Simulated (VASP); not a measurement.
# Cl2O (antifluorite type) (Fm-3m) in VASP: single point with PBE

Aim: the single point of Cl2O (antifluorite type) with PBE.

Everything below comes from runs of VASP 6.6.1. Logs are shortened: lines on timing, memory, paths and dates and some standing lists are left out, and cuts for length are marked.

### Step 1. The cell of the first run

It takes space group Fm-3m (No. 225, cubic). The conventional cell has a = 5.939 Å, b = 5.939 Å, c = 5.939 Å, α = 90.00°, β = 90.00°, γ = 90.00°. Cl (site symmetry -43m) has 4 O at 2.57 Å and 6 Cl at 2.97 Å within 3.4 Å. O (site symmetry m-3m) has 8 Cl at 2.57 Å within 3.4 Å.

### Step 2. Single point, PBE

Contents of INCAR:

```
SYSTEM = Cl2O
PREC = Accurate
ENCUT = 600
EDIFF = 1E-6
ISMEAR = -1
SIGMA = 0.06122561905347299
LREAL = .FALSE.
LASPH = .TRUE.
NELM = 120
ALGO = Normal
ISIF = 2
LWAVE = .FALSE.
LCHARG = .FALSE.
GGA = PE
NBANDS = 17
GGA_COMPAT = .FALSE.
```

Contents of KPOINTS:

```
Automatic mesh
0
G
  31 31 31
  0 0 0
```

Contents of POSCAR:

```
Cl2O
1.0
    0.0000000000      2.9695070157      2.9695070157
    2.9695070157      0.0000000000      2.9695070157
    2.9695070157      2.9695070157      0.0000000000
Cl O
2 1
Direct
    0.2500000000      0.2500000000      0.2500000000
    0.7500000000      0.7500000000      0.7500000000
    0.0000000000      0.0000000000      0.0000000000
```

Potentials or basis: VASP PAW PBE potentials, release 64 (Cl, O).

On the command line:

```
$ cat potpaw_PBE.64/Cl/POTCAR potpaw_PBE.64/O/POTCAR > POTCAR
$ mpirun -np 1 vasp_std > vasp.out
```

OUTCAR:

```text
SYSTEM = Cl2O
   PREC = Accurate
   ENCUT = 600
   EDIFF = 1E-6
   ISMEAR = -1
   LREAL = .FALSE.
   LASPH = .TRUE.
   NELM = 120
   ISIF = 2
   GGA = PE

 ion  position               nearest neighbor table
   1  0.250  0.250  0.250-
   2  0.750  0.750  0.750-
   3  0.000  0.000  0.000-

  LATTYP: Found a face centered cubic cell.
 ALAT       =     5.9390140314

  Lattice vectors:

 A1 = (   0.0000000000,   2.9695070157,   2.9695070157)
 A2 = (   2.9695070157,   0.0000000000,   2.9695070157)
 A3 = (   2.9695070157,   2.9695070157,   0.0000000000)

Analysis of symmetry for initial positions (statically):
=====================================================================
 Subroutine PRICEL returns:
 Original cell was already a primitive cell.

 Routine SETGRP: Setting up the symmetry group for a
 face centered cubic supercell.

 Subroutine GETGRP returns: Found 48 space group operations
 (whereof 48 operations were pure point group operations)
 out of a pool of 48 trial point group operations.

The static configuration has the point symmetry O_h .

Analysis of symmetry for dynamics (positions and initial velocities):
=====================================================================
 Subroutine PRICEL returns:
 Original cell was already a primitive cell.

 Routine SETGRP: Setting up the symmetry group for a
 face centered cubic supercell.

 Subroutine GETGRP returns: Found 48 space group operations
 (whereof 48 operations were pure point group operations)
 out of a pool of 48 trial point group operations.

The dynamic configuration has the point symmetry O_h .

 Subroutine INISYM returns: Found 48 space group operations
 (whereof 48 operations are pure point group operations),
 and found     1 'primitive' translations

----------------------------------------------------------------------------------------

                                     Primitive cell

  volume of cell :      52.3701

  direct lattice vectors                    reciprocal lattice vectors
     0.000000000  2.969507016  2.969507016    -0.168378117  0.168378117  0.168378117
     2.969507016  0.000000000  2.969507016     0.168378117 -0.168378117  0.168378117
     2.969507016  2.969507016  0.000000000     0.168378117  0.168378117 -0.168378117

  length of vectors
     4.199517095  4.199517095  4.199517095     0.291639454  0.291639454  0.291639454

  position of ions in fractional coordinates (direct lattice)
     0.250000000  0.250000000  0.250000000
     0.750000000  0.750000000  0.750000000
     0.000000000  0.000000000  0.000000000

  ion indices of the primitive-cell ions
   primitive index   ion index
                 1           1
                 2           2
                 3           3

----------------------------------------------------------------------------------------

 KPOINTS: Automatic mesh

Automatic generation of k-mesh.
 Grid dimensions read from file:
 generate k-points for:   31   31   31

 Generating k-lattice:

  Cartesian coordinates                     Fractional coordinates (reciprocal lattice)
    -0.005431552  0.005431552  0.005431552     0.032258065  0.000000000  0.000000000
     0.005431552 -0.005431552  0.005431552     0.000000000  0.032258065  0.000000000
     0.005431552  0.005431552 -0.005431552     0.000000000  0.000000000  0.032258065

  Length of vectors
     0.009407724  0.009407724  0.009407724

  Shift w.r.t. Gamma in fractional coordinates (k-lattice)
     0.000000000  0.000000000  0.000000000

 Subroutine IBZKPT returns following result:
 ===========================================

 Found    816 irreducible k-points:

 Following reciprocal coordinates:
            Coordinates               Weight
  0.000000  0.000000  0.000000      1.000000
  0.032258  0.000000  0.000000      8.000000
  0.064516  0.000000  0.000000      8.000000
  0.096774  0.000000  0.000000      8.000000
  0.129032  0.000000  0.000000      8.000000
  0.161290  0.000000  0.000000      8.000000
[... 16 lines left out ...]
  0.225806  0.032258  0.000000     24.000000
  0.258065  0.032258  0.000000     24.000000
 [... further k-points ...]
   k-points           NKPTS =    816   k-points in BZ     NKDIM =    816   number of bands    NBANDS=     17
   number of dos      NEDOS =    301   number of ions     NIONS =      3
   total plane-waves  NPLWV =  46656
   dimension x,y,z NGX =    36 NGY =   36 NGZ =   36
   dimension x,y,z NGXF=    72 NGYF=   72 NGZF=   72
   ions per type =               2   1
   NGX,Y,Z   is equivalent  to a cutoff of  14.25, 14.25, 14.25 a.u.
   NGXF,Y,Z  is equivalent  to a cutoff of  28.50, 28.50, 28.50 a.u.
 SYSTEM =  Cl2O
   PREC   = accura    normal or accurate (medium, high low for compatibility)
   ISTART =      0    job   : 0-new  1-cont  2-samecut
   ICHARG =      2    charge: 1-file 2-atom 10-const
   ISPIN  =      1    spin polarized calculation?
   LNONCOLLINEAR =      F non collinear calculations
   LSORBIT =      F    spin-orbit coupling
   LASPH  =      T    aspherical Exc in radial PAW
   ENCUT  =  600.0 eV  44.10 Ry    6.64 a.u.   8.39  8.39  8.39*2*pi/ulx,y,z
   NELM   =    120;   NELMIN=  2; NELMDL= -5     # of ELM steps
   EDIFF  = 0.1E-05   stopping-criterion for ELM
   LREAL  =      F    real-space projection
   EDIFFG = 0.1E-04   stopping-criterion for IOM
   NSW    =      0    number of steps for IOM
   IBRION =     -1    ionic relax: 0-MD 1-quasi-New 2-CG
   NFREE  =      0    steps in history (QN), initial steepest desc. (CG)
   ISIF   =      2    stress and relaxation
   ISYM   =      2    0-nonsym 1-usesym 2-fastsym
   POTIM  = 0.5000    time-step for ionic-motion
   TEBEG  =    0.0;   TEEND  =   0.0 temperature during run
   PSTRESS=    0.0 pullay stress
   NELECT =      20.0000    total number of electrons
   NUPDOWN=      -1.0000    fix difference up-down
   EMIN   =  10.00;   EMAX   =-10.00  energy-range for DOS
   EFERMI =   0.00;   METHOD = LEGACY
   ISMEAR =    -1;   SIGMA  =   0.06  broadening in eV -4-tet -1-fermi 0-gaus
   EFERMI_NEDOS =   21; number of points for ismear=-14 and -15
   IALGO  =     38    algorithm
   IMIX   =      4    mixing-type and parameters
     AMIX     =   0.40;   BMIX     =  1.00
     AMIX_MAG =   1.60;   BMIX_MAG =  1.00
  volume/ion in A,a.u.               =      17.46       117.80
  Fermi-wavevector in a.u.,A,eV,Ry     =   1.187747  2.244516 19.194311  1.410742
  Thomas-Fermi vector in A             =   2.323891
   LORBIT       =      0    0 simple, 1 ext, 2 COOP (PROOUT), +10 PAW based schemes
   GGA     = PE    functional components
   LHFCALC =     F    Hartree Fock is set to
   AEXX    =    0.0000 exact exchange contribution
   IVDW    =     0    specifies the selected vdW correction
   LEPSILON=     F    determine dielectric tensor
   LRPA    =     F    only Hartree local field effects (RPA)
 non-spin polarized calculation
  energy-cutoff  :      600.00
  volume of cell :       52.37
 maximum number of plane-waves:      1807
 NGX is ok and might be reduce to    36
   NGX = 17   NGY = 17   NGZ = 17

 number of electron      20.0000004 magnetization

 Free energy of the ion-electron system (eV)
  ---------------------------------------------------
  ext. energy  EPLUGINS =         0.00000000
  ---------------------------------------------------
  free energy    TOTEN  =        -3.97168505 eV

  energy without entropy =       -3.87974439  energy(sigma->0) =       -3.92571472

 E-fermi :   1.8658     XC(G=0):  -9.6232

 val. band max:        1.8657850867   @ k =  -0.2903   0.3226   0.0968
 cond. band min:       1.8666969461   @ k =  -0.2903   0.4194   0.1290
 fundamental gap:      0.0009118594
 Fermi energy:         1.8658141983

 k-point     1 :       0.0000    0.0000    0.0000
  band No.  band energies     occupation
      1     -15.7476      2.00000
      2     -12.2951      2.00000
      3     -11.3164      2.00000
      4      -1.2256      2.00000
      5      -1.2256      2.00000
      6      -1.2256      2.00000
[... 9 lines left out ...]
     16      12.9841      0.00000
     17      12.9841      0.00000

 k-point     2 :       0.0323    0.0000    0.0000
  band No.  band energies     occupation
      1     -15.7421      2.00000
      2     -12.2985      2.00000
      3     -11.3231      2.00000
      4      -1.2943      2.00000
      5      -1.2427      2.00000
      6      -1.2427      2.00000
[... 9 lines left out ...]
     16      12.9823      0.00000
     17      12.9959      0.00000

 k-point     3 :       0.0645    0.0000    0.0000
  band No.  band energies     occupation
      1     -15.7256      2.00000
      2     -12.3087      2.00000
      3     -11.3433      2.00000
      4      -1.4246      2.00000
      5      -1.2870      2.00000
      6      -1.2870      2.00000
[... 9 lines left out ...]
     16      12.9816      0.00000
     17      13.0315      0.00000

 k-point     4 :       0.0968    0.0000    0.0000
  band No.  band energies     occupation
      1     -15.6984      2.00000
      2     -12.3251      2.00000
      3     -11.3766      2.00000
      4      -1.5535      2.00000
      5      -1.3459      2.00000
      6      -1.3459      2.00000
[... 9 lines left out ...]
     16      12.9963      0.00000
     17      13.0921      0.00000

 k-point     5 :       0.1290    0.0000    0.0000
  band No.  band energies     occupation
      1     -15.6610      2.00000
      2     -12.3469      2.00000
      3     -11.4228      2.00000
      4      -1.6627      2.00000
      5      -1.4101      2.00000
      6      -1.4101      2.00000
[... 9 lines left out ...]
     16      13.0501      0.00000
     17      13.1794      0.00000

 k-point     6 :       0.1613    0.0000    0.0000
  band No.  band energies     occupation
      1     -15.6143      2.00000
      2     -12.3732      2.00000
      3     -11.4809      2.00000
      4      -1.7460      2.00000
      5      -1.4743      2.00000
      6      -1.4743      2.00000
[... 9 lines left out ...]
     16      13.1672      0.00000
     17      13.2966      0.00000

 k-point     7 :       0.1935    0.0000    0.0000
  band No.  band energies     occupation
      1     -15.5594      2.00000
      2     -12.4029      2.00000
      3     -11.5497      2.00000
      4      -1.8013      2.00000
      5      -1.5356      2.00000
      6      -1.5356      2.00000
[... 9 lines left out ...]
     16      13.3640      0.00000
     17      13.4481      0.00000

 k-point     8 :       0.2258    0.0000    0.0000
  band No.  band energies     occupation
      1     -15.4975      2.00000
      2     -12.4349      2.00000
      3     -11.6273      2.00000
      4      -1.8283      2.00000
      5      -1.5922      2.00000
      6      -1.5922      2.00000
[... 9 lines left out ...]
     16      13.6401      0.00000
     17      13.6401      0.00000
[... 203 lines left out ...]
      1     -15.7037      2.00000
      2     -12.3221      2.00000
      3     -11.3696      2.00000
      4      -1.5359      2.00000
      5      -1.4522      2.00000
      6      -1.1958      2.00000
[... 9 lines left out ...]
     16      12.9868      0.00000
     17      13.0861      0.00000

 k-point    20 :       0.1290    0.0323    0.0000
  band No.  band energies     occupation
      1     -15.6698      2.00000
      2     -12.3422      2.00000
      3     -11.4113      2.00000
      4      -1.6501      2.00000
      5      -1.5251      2.00000
      6      -1.2408      2.00000
[... 9 lines left out ...]
     16      13.0355      0.00000
     17      13.1644      0.00000

 k-point    21 :       0.1613    0.0323    0.0000
  band No.  band energies     occupation
      1     -15.6262      2.00000
      2     -12.3670      2.00000
      3     -11.4653      2.00000
      4      -1.7415      2.00000
      5      -1.5937      2.00000
      6      -1.3004      2.00000
[... 9 lines left out ...]
     16      13.1435      0.00000
     17      13.2718      0.00000

 k-point    22 :       0.1935    0.0323    0.0000
  band No.  band energies     occupation
      1     -15.5740      2.00000
      2     -12.3956      2.00000
      3     -11.5304      2.00000
      4      -1.8063      2.00000
      5      -1.6562      2.00000
      6      -1.3652      2.00000
[... 9 lines left out ...]
     16      13.3259      0.00000
     17      13.4245      0.00000

 k-point    23 :       0.2258    0.0323    0.0000
  band No.  band energies     occupation
      1     -15.5144      2.00000
      2     -12.4268      2.00000
      3     -11.6049      2.00000
      4      -1.8435      2.00000
      5      -1.7116      2.00000
      6      -1.4303      2.00000
[... 9 lines left out ...]
     16      13.5672      0.00000
     17      13.5705      0.00000

 k-point    24 :       0.2581    0.0323    0.0000
  band No.  band energies     occupation
      1     -15.4491      2.00000
      2     -12.4594      2.00000
      3     -11.6866      2.00000
      4      -1.8538      2.00000
      5      -1.7590      2.00000
      6      -1.4931      2.00000
[... 9 lines left out ...]
     16      13.7675      0.00000
     17      13.8416      0.00000

 [... further k-points ...]

------------------------ aborting loop because EDIFF is reached ----------------------------------------

  FORCE on cell =-STRESS in cart. coord.  units (eV):
  Direction    XX          YY          ZZ          XY          YZ          ZX
  --------------------------------------------------------------------------------------
  -------------------------------------------------------------------------------------
  Total        0.5737464      0.5737464      0.5737464     -0.0000000     -0.0000000      0.0000000
  in kB       17.5528452     17.5528452     17.5528452     -0.0000000     -0.0000000      0.0000000
  external PRESSURE =      17.5528452 kB  Pullay stress =       0.0000000 kB

 VOLUME and BASIS-vectors are now :
 -----------------------------------------------------------------------------
  energy-cutoff  :      600.00
  volume of cell :       52.37
      direct lattice vectors                 reciprocal lattice vectors
     0.000000000  2.969507016  2.969507016    -0.168378117  0.168378117  0.168378117
     2.969507016  0.000000000  2.969507016     0.168378117 -0.168378117  0.168378117
     2.969507016  2.969507016  0.000000000     0.168378117  0.168378117 -0.168378117

 POSITION                                       TOTAL-FORCE (eV/Angst)
 -----------------------------------------------------------------------------------
      1.48475      1.48475      1.48475        -0.000000     -0.000000     -0.000000
      4.45426      4.45426      4.45426         0.000000      0.000000      0.000000
      0.00000      0.00000      0.00000        -0.000000     -0.000000     -0.000000
 -----------------------------------------------------------------------------------
    total drift:                                0.000000      0.000000      0.000000

  FREE ENERGIE OF THE ION-ELECTRON SYSTEM (eV)
  ---------------------------------------------------
  free  energy   TOTEN  =        -3.9716850487 eV

  energy  without entropy=       -3.8797443909  energy(sigma->0) =       -3.92571472
```

It took 35 min on 1 thread of Oxide Virtual Turin-like, shared host; peak memory 0.74 GiB.

What came out:

```
Free energy            : -3.9717 eV
Pressure               : 1.8 GPa
Band gap on the k mesh : zero (bands 10 and 11 overlap by 0.34 eV)
```
